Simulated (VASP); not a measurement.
# B (Pnnm) in VASP: relaxation of cell and atoms with PBEsol

Aim: the relaxation of cell and atoms of B with PBEsol.

All numbers are computed with VASP 6.6.1; they aren't measurements. Logs are shortened: lines on timing, memory, paths and dates and some standing lists are left out, and cuts for length are marked.

## Step 1: The cell of the first run

The structure is orthorhombic, space group Pnnm (No. 58). The conventional cell has a = 5.041 Å, b = 5.608 Å, c = 6.924 Å, α = 90.00°, β = 90.00°, γ = 90.00°. B (site symmetry 1) has 7 B at 1.76 to 2.06 Å within 2.3 Å. B (site symmetry m) has 6 B at 1.67 to 1.81 Å within 2.2 Å. B (site symmetry m) has 6 B at 1.66 to 1.78 Å within 2.2 Å. Within 2.3 Å of B (site symmetry 1) lie 7 B at 1.74 to 1.90 Å. B (site symmetry m) has 6 B at 1.67 to 2.06 Å within 2.2 Å.

## Step 2: Relaxation of cell and atoms, PBEsol

Contents of INCAR:

```
PREC = Accurate ; ENCUT = 600
EDIFF = 1E-6 ; ISMEAR = 0
SIGMA = 0.02 ; LREAL = Auto
LASPH = True ; NELM = 60
ALGO = Normal ; ISIF = 3
LWAVE = False ; LCHARG = False
GGA = PS ; IBRION = 2
NSW = 70 ; EDIFFG = -0.005
KPAR = 4
```

Contents of KPOINTS:

```
Automatic mesh
0
Gamma
  6 6 4
```

Contents of POSCAR:

```
B
1.0
    5.0405978582      0.0000000000      0.0000000000
    0.0000000000      5.6081683693      0.0000000000
    0.0000000000      0.0000000000      6.9236257140
B
28
Direct
    0.6528536502      0.9073764407      0.2909945179
    0.3471463498      0.0926235593      0.2909945179
    0.1528536502      0.5926235593      0.2090054821
    0.8471463498      0.4073764407      0.2090054821
    0.3471463498      0.0926235593      0.7090054821
    0.6528536502      0.9073764407      0.7090054821
    0.8471463498      0.4073764407      0.7909945179
    0.1528536502      0.5926235593      0.7909945179
    0.1479223526      0.7712170183      0.0000000000
    0.8520776474      0.2287829817      0.0000000000
    0.6479223526      0.7287829817      0.5000000000
    0.3520776474      0.2712170183      0.5000000000
    0.8356372350      0.9919419226      0.5000000000
    0.1643627650      0.0080580774      0.5000000000
    0.3356372350      0.5080580774      0.0000000000
    0.6643627650      0.4919419226      0.0000000000
    0.3393965561      0.7810920048      0.3743360464
    0.6606034439      0.2189079952      0.3743360464
    0.8393965561      0.7189079952      0.1256639536
    0.1606034439      0.2810920048      0.1256639536
    0.6606034439      0.2189079952      0.6256639536
    0.3393965561      0.7810920048      0.6256639536
    0.1606034439      0.2810920048      0.8743360464
    0.8393965561      0.7189079952      0.8743360464
    0.1701487794      0.5206504840      0.5000000000
    0.8298512206      0.4793495160      0.5000000000
    0.6701487794      0.9793495160      0.0000000000
    0.3298512206      0.0206504840      0.0000000000
```

Potentials or basis: VASP PAW PBE potentials, release 64 (B).

Command:

```
> cat potpaw_PBE.64/B/POTCAR > POTCAR
> mpirun -np 4 vasp_std > vasp.out
```

OUTCAR:

```text
PREC = Accurate
   ENCUT = 600
   EDIFF = 1E-6
   ISMEAR = 0
   LREAL = Auto
   LASPH = True
   NELM = 60
   ISIF = 3
   GGA = PS
   IBRION = 2
   NSW = 70
   EDIFFG = -0.005

 ion  position               nearest neighbor table
   1  0.653  0.907  0.291-  11 1.76  13 1.78  19 1.82  17 1.83  18 1.84   2 1.86  27 2.06
   2  0.347  0.093  0.291-  12 1.76  14 1.78  20 1.82  18 1.83  17 1.84   1 1.86  28 2.06
   3  0.153  0.593  0.209-   9 1.76  15 1.78  17 1.82  19 1.83  20 1.84   4 1.86  25 2.06
   4  0.847  0.407  0.209-  10 1.76  16 1.78  18 1.82  20 1.83  19 1.84   3 1.86  26 2.06
   5  0.347  0.093  0.709-  12 1.76  14 1.78  23 1.82  21 1.83  22 1.84   6 1.86  28 2.06
   6  0.653  0.907  0.709-  11 1.76  13 1.78  24 1.82  22 1.83  21 1.84   5 1.86  27 2.06
   7  0.847  0.407  0.791-  10 1.76  16 1.78  21 1.82  23 1.83  24 1.84   8 1.86  26 2.06
   8  0.153  0.593  0.791-   9 1.76  15 1.78  22 1.82  24 1.83  23 1.84   7 1.86  25 2.06
   9  0.148  0.771  0.000-  28 1.67  15 1.75   3 1.76   8 1.76  24 1.81  19 1.81
  10  0.852  0.229  0.000-  27 1.67  16 1.75   4 1.76   7 1.76  23 1.81  20 1.81
  11  0.648  0.729  0.500-  26 1.67  13 1.75   1 1.76   6 1.76  22 1.81  17 1.81
  12  0.352  0.271  0.500-  25 1.67  14 1.75   2 1.76   5 1.76  21 1.81  18 1.81
  13  0.836  0.992  0.500-  14 1.66  11 1.75  18 1.78  21 1.78   1 1.78   6 1.78
  14  0.164  0.008  0.500-  13 1.66  12 1.75  17 1.78  22 1.78   2 1.78   5 1.78
  15  0.336  0.508  0.000-  16 1.66   9 1.75  20 1.78  23 1.78   3 1.78   8 1.78
  16  0.664  0.492  0.000-  15 1.66  10 1.75  19 1.78  24 1.78   4 1.78   7 1.78
  17  0.339  0.781  0.374-  22 1.74  14 1.78  11 1.81   3 1.82   1 1.83   2 1.84  25 1.90
  18  0.661  0.219  0.374-  21 1.74  13 1.78  12 1.81   4 1.82   2 1.83   1 1.84  26 1.90
  19  0.839  0.719  0.126-  24 1.74  16 1.78   9 1.81   1 1.82   3 1.83   4 1.84  27 1.90
  20  0.161  0.281  0.126-  23 1.74  15 1.78  10 1.81   2 1.82   4 1.83   3 1.84  28 1.90
  21  0.661  0.219  0.626-  18 1.74  13 1.78  12 1.81   7 1.82   5 1.83   6 1.84  26 1.90
  22  0.339  0.781  0.626-  17 1.74  14 1.78  11 1.81   8 1.82   6 1.83   5 1.84  25 1.90
  23  0.161  0.281  0.874-  20 1.74  15 1.78  10 1.81   5 1.82   7 1.83   8 1.84  28 1.90
  24  0.839  0.719  0.874-  19 1.74  16 1.78   9 1.81   6 1.82   8 1.83   7 1.84  27 1.90
  25  0.170  0.521  0.500-  12 1.67  26 1.73  22 1.90  17 1.90   3 2.06   8 2.06
  26  0.830  0.479  0.500-  11 1.67  25 1.73  21 1.90  18 1.90   4 2.06   7 2.06
  27  0.670  0.979  0.000-  10 1.67  28 1.73  24 1.90  19 1.90   1 2.06   6 2.06
  28  0.330  0.021  0.000-   9 1.67  27 1.73  23 1.90  20 1.90   2 2.06   5 2.06

  LATTYP: Found a simple orthorhombic cell.
 ALAT       =     5.0405978582
 B/A-ratio  =     1.1125998398
 C/A-ratio  =     1.3735723239

  Lattice vectors:

 A1 = (   5.0405978582,   0.0000000000,   0.0000000000)
 A2 = (   0.0000000000,   5.6081683693,   0.0000000000)
 A3 = (   0.0000000000,   0.0000000000,   6.9236257140)

Analysis of symmetry for initial positions (statically):
=====================================================================
 Subroutine PRICEL returns:
 Original cell was already a primitive cell.

 Routine SETGRP: Setting up the symmetry group for a
 simple orthorhombic supercell.

 Subroutine GETGRP returns: Found  8 space group operations
 (whereof  4 operations were pure point group operations)
 out of a pool of  8 trial point group operations.

The static configuration has the point symmetry C_2h.
 The point group associated with its full space group is D_2h.

Analysis of symmetry for dynamics (positions and initial velocities):
=====================================================================
 Subroutine PRICEL returns:
 Original cell was already a primitive cell.

 Routine SETGRP: Setting up the symmetry group for a
 simple orthorhombic supercell.

 Subroutine GETGRP returns: Found  8 space group operations
 (whereof  4 operations were pure point group operations)
 out of a pool of  8 trial point group operations.

The dynamic configuration has the point symmetry C_2h.
 The point group associated with its full space group is D_2h.

 Subroutine INISYM returns: Found  8 space group operations
 (whereof  4 operations are pure point group operations),
 and found     1 'primitive' translations

----------------------------------------------------------------------------------------

                                     Primitive cell

  volume of cell :     195.7207

  direct lattice vectors                    reciprocal lattice vectors
     5.040597858  0.000000000  0.000000000     0.198389165  0.000000000  0.000000000
     0.000000000  5.608168369  0.000000000     0.000000000  0.178311337  0.000000000
     0.000000000  0.000000000  6.923625714     0.000000000  0.000000000  0.144432995

  length of vectors
[... 113 lines left out ...]
  0.333333  0.166667  0.250000      8.000000
  0.500000  0.166667  0.250000      4.000000
 [... further k-points ...]
   k-points           NKPTS =     48   k-points in BZ     NKDIM =     48   number of bands    NBANDS=     57
   number of dos      NEDOS =    301   number of ions     NIONS =     28
   total plane-waves  NPLWV = 107520
   dimension x,y,z NGX =    40 NGY =   48 NGZ =   56
   dimension x,y,z NGXF=    80 NGYF=   96 NGZF=  112
   ions per type =              28
   NGX,Y,Z   is equivalent  to a cutoff of  13.19, 14.23, 13.45 a.u.
   NGXF,Y,Z  is equivalent  to a cutoff of  26.39, 28.46, 26.89 a.u.
 SYSTEM =  unknown system
   PREC   = accura    normal or accurate (medium, high low for compatibility)
   ISTART =      0    job   : 0-new  1-cont  2-samecut
   ICHARG =      2    charge: 1-file 2-atom 10-const
   ISPIN  =      1    spin polarized calculation?
   LNONCOLLINEAR =      F non collinear calculations
   LSORBIT =      F    spin-orbit coupling
   LASPH  =      T    aspherical Exc in radial PAW
   ENCUT  =  600.0 eV  44.10 Ry    6.64 a.u.  10.07 11.20 13.83*2*pi/ulx,y,z
   NELM   =     60;   NELMIN=  2; NELMDL= -5     # of ELM steps
   EDIFF  = 0.1E-05   stopping-criterion for ELM
   LREAL  =      T    real-space projection
   EDIFFG = -.5E-02   stopping-criterion for IOM
   NSW    =     70    number of steps for IOM
   IBRION =      2    ionic relax: 0-MD 1-quasi-New 2-CG
   NFREE  =      1    steps in history (QN), initial steepest desc. (CG)
   ISIF   =      3    stress and relaxation
   ISYM   =      2    0-nonsym 1-usesym 2-fastsym
   POTIM  = 0.5000    time-step for ionic-motion
   TEBEG  =    0.0;   TEEND  =   0.0 temperature during run
   PSTRESS=    0.0 pullay stress
   NELECT =      84.0000    total number of electrons
   NUPDOWN=      -1.0000    fix difference up-down
   EMIN   =  10.00;   EMAX   =-10.00  energy-range for DOS
   EFERMI =   0.00;   METHOD = LEGACY
   ISMEAR =     0;   SIGMA  =   0.02  broadening in eV -4-tet -1-fermi 0-gaus
   EFERMI_NEDOS =   21; number of points for ismear=-14 and -15
   IALGO  =     38    algorithm
   IMIX   =      4    mixing-type and parameters
     AMIX     =   0.40;   BMIX     =  1.00
     AMIX_MAG =   1.60;   BMIX_MAG =  1.00
  volume/ion in A,a.u.               =       6.99        47.17
  Fermi-wavevector in a.u.,A,eV,Ry     =   1.234873  2.333572 20.747685  1.524912
  Thomas-Fermi vector in A             =   2.369546
   LORBIT       =      0    0 simple, 1 ext, 2 COOP (PROOUT), +10 PAW based schemes
   GGA     = PS    functional components
   LHFCALC =     F    Hartree Fock is set to
   AEXX    =    0.0000 exact exchange contribution
   IVDW    =     0    specifies the selected vdW correction
   LEPSILON=     F    determine dielectric tensor
   LRPA    =     F    only Hartree local field effects (RPA)
 conjugate gradient relaxation of ions
 non-spin polarized calculation
 Gauss-broadening in eV      SIGMA  =   0.02
  energy-cutoff  :      600.00
  volume of cell :      195.72
 maximum number of plane-waves:      6568
   NGX = 21   NGY = 23   NGZ = 27

--------------------------------------- Ionic step        1  -------------------------------------------

 number of electron      83.9999999 magnetization

 Free energy of the ion-electron system (eV)
  ---------------------------------------------------
  ext. energy  EPLUGINS =         0.00000000
  ---------------------------------------------------
  free energy    TOTEN  =      -196.50262127 eV

  energy without entropy =     -196.50262127  energy(sigma->0) =     -196.50262127

------------------------ aborting loop because EDIFF is reached ----------------------------------------

  FORCE on cell =-STRESS in cart. coord.  units (eV):
  Direction    XX          YY          ZZ          XY          YZ          ZX
  --------------------------------------------------------------------------------------
  -------------------------------------------------------------------------------------
  Total       -2.9054518     -2.9830275     -3.4724590      0.0000000      0.0000000      0.0000000
  in kB      -23.7841472    -24.4191850    -28.4256915      0.0000000      0.0000000      0.0000000
  external PRESSURE =     -25.5430079 kB  Pullay stress =       0.0000000 kB
[... 167 lines left out ...]
  FREE ENERGIE OF THE ION-ELECTRON SYSTEM (eV)
  ---------------------------------------------------
  free  energy   TOTEN  =      -196.5228651491 eV

  energy  without entropy=     -196.5228651491  energy(sigma->0) =     -196.52286515

[... ionic steps 4 to 7 ...]

--------------------------------------- Ionic step        8  -------------------------------------------

 number of electron      83.9999999 magnetization

------------------------ aborting loop because EDIFF is reached ----------------------------------------
[... 119 lines left out ...]
--------------------------------------- Ionic step       10  -------------------------------------------

 number of electron      83.9999999 magnetization

 Free energy of the ion-electron system (eV)
  ---------------------------------------------------
  ext. energy  EPLUGINS =         0.00000000
  ---------------------------------------------------
  free energy    TOTEN  =      -196.52726485 eV

  energy without entropy =     -196.52726485  energy(sigma->0) =     -196.52726485

 E-fermi :   6.2471     XC(G=0): -11.9695

 val. band max:        6.1340117734   @ k =   0.0000   0.0000   0.0000
 cond. band min:       7.6240326621   @ k =   0.1667   0.3333   0.5000
 fundamental gap:      1.4900208887
 Fermi energy:         6.2470948626

 k-point     1 :       0.0000    0.0000    0.0000
  band No.  band energies     occupation
      1      -9.9105      2.00000
      2      -8.7447      2.00000
      3      -6.5053      2.00000
      4      -6.1271      2.00000
      5      -5.6665      2.00000
      6      -5.5093      2.00000
[... 1357 lines left out ...]
     53      11.2879      0.00000
     54      11.2879      0.00000

 [... further k-points ...]

 [bands above 54 left out]

------------------------ aborting loop because EDIFF is reached ----------------------------------------

  FORCE on cell =-STRESS in cart. coord.  units (eV):
  Direction    XX          YY          ZZ          XY          YZ          ZX
  --------------------------------------------------------------------------------------
  -------------------------------------------------------------------------------------
  Total       -0.0246975      0.0267388      0.0094696      0.0000000      0.0000000      0.0000000
  in kB       -0.2047487      0.2216717      0.0785058      0.0000000      0.0000000      0.0000000
  external PRESSURE =       0.0318096 kB  Pullay stress =       0.0000000 kB
[... 43 lines left out ...]
  FREE ENERGIE OF THE ION-ELECTRON SYSTEM (eV)
  ---------------------------------------------------
  free  energy   TOTEN  =      -196.5272648490 eV

  energy  without entropy=     -196.5272648490  energy(sigma->0) =     -196.52726485

 reached required accuracy - stopping structural energy minimisation
```

Run time: 35 min. Hardware: 4 MPI ranks of Oxide Virtual Turin-like, shared host; peak memory 0.58 GiB.

What came out:

```
Free energy                           : -196.5273 eV
Relaxed volume                        : 6.90 Å³/atom
Relaxed cell                          : a = 5.025 Å, b = 5.590 Å, c = 6.880 Å, α = 90.00°, β = 90.00°, γ = 90.00°
Space group after relaxing (to 0.1 Å) : Pnnm (No. 58)
Energy gained by relaxing             : 0.9 meV/atom
Ionic steps                           : 10
Pressure after relaxing               : 0.0 GPa
Largest force after relaxing          : 0.004 eV/Å
Band gap on the k mesh                : 1.49 eV (least direct gap 1.63 eV)
```

Forces in eV/Å, atoms in the order of the input:
```
B    0.001 -0.001 -0.001
B   -0.001  0.001 -0.001
B    0.001  0.001  0.001
B   -0.001 -0.001  0.001
B   -0.001  0.001  0.001
B    0.001 -0.001  0.001
B   -0.001 -0.001 -0.001
B    0.001  0.001 -0.001
B   -0.003 -0.003  0.000
B    0.003  0.003  0.000
B   -0.003  0.003  0.000
B    0.003 -0.003  0.000
B    0.002  0.001  0.000
B   -0.002 -0.001  0.000
B    0.002 -0.001  0.000
B   -0.002  0.001  0.000
B    0.000  0.000  0.001
B    0.000  0.000  0.001
B    0.000  0.000 -0.001
B    0.000  0.000 -0.001
B    0.000  0.000 -0.001
B    0.000  0.000 -0.001
B    0.000  0.000  0.001
B    0.000  0.000  0.001
B   -0.001  0.002  0.000
B    0.001 -0.002  0.000
B   -0.001 -0.002  0.000
B    0.001  0.002  0.000
```

Step by step:
| step | energy change (eV) | largest force (eV/Å) | pressure (GPa) | volume (Å³) |
| --- | --- | --- | --- | --- |
| 1 | 0.0000 | 0.1125 | -2.55 | 195.72 |
| 2 | -0.0175 | 0.1079 | 1.23 | 192.58 |
| 3 | -0.0202 | 0.0902 | 0.20 | 193.41 |
| 4 | -0.0235 | 0.0753 | 0.07 | 193.22 |
| 5 | -0.0235 | 0.0627 | 0.09 | 193.24 |
| 6 | -0.0244 | 0.0559 | -0.04 | 193.28 |
| 7 | -0.0244 | 0.0356 | -0.02 | 193.28 |
| 8 | -0.0246 | 0.0181 | 0.00 | 193.26 |
| 9 | -0.0246 | 0.0097 | 0.00 | 193.27 |
| 10 | -0.0246 | 0.0044 | 0.00 | 193.26 |

Final structure:
```yaml
crystal:
  lattice:
    - [5.02527, 0.00000, 0.00000]
    - [0.00000, 5.58978, 0.00000]
    - [0.00000, 0.00000, 6.88001]
  atoms:
    - { symbol: B, position: [0.65275, 0.90786, 0.28992] }
    - { symbol: B, position: [0.34725, 0.09214, 0.28992] }
    - { symbol: B, position: [0.15275, 0.59214, 0.21008] }
    - { symbol: B, position: [0.84725, 0.40786, 0.21008] }
    - { symbol: B, position: [0.34725, 0.09214, 0.71008] }
    - { symbol: B, position: [0.65275, 0.90786, 0.71008] }
    - { symbol: B, position: [0.84725, 0.40786, 0.78992] }
    - { symbol: B, position: [0.15275, 0.59214, 0.78992] }
    - { symbol: B, position: [0.14820, 0.77164, 0.00000] }
    - { symbol: B, position: [0.85180, 0.22836, 0.00000] }
    - { symbol: B, position: [0.64820, 0.72836, 0.50000] }
    - { symbol: B, position: [0.35180, 0.27164, 0.50000] }
    - { symbol: B, position: [0.83555, 0.99155, 0.50000] }
    - { symbol: B, position: [0.16445, 0.00845, 0.50000] }
    - { symbol: B, position: [0.33555, 0.50845, 0.00000] }
    - { symbol: B, position: [0.66445, 0.49155, 0.00000] }
    - { symbol: B, position: [0.33983, 0.78120, 0.37403] }
    - { symbol: B, position: [0.66017, 0.21880, 0.37403] }
    - { symbol: B, position: [0.83983, 0.71880, 0.12597] }
    - { symbol: B, position: [0.16017, 0.28120, 0.12597] }
    - { symbol: B, position: [0.66017, 0.21880, 0.62597] }
    - { symbol: B, position: [0.33983, 0.78120, 0.62597] }
    - { symbol: B, position: [0.16017, 0.28120, 0.87403] }
    - { symbol: B, position: [0.83983, 0.71880, 0.87403] }
    - { symbol: B, position: [0.17057, 0.52241, 0.50000] }
    - { symbol: B, position: [0.82943, 0.47759, 0.50000] }
    - { symbol: B, position: [0.67057, 0.97759, 0.00000] }
    - { symbol: B, position: [0.32943, 0.02241, 0.00000] }
```

Caveat: the PAW data sets were made with another functional, which shifts forces and pressure a little. A k mesh can miss the band edges.
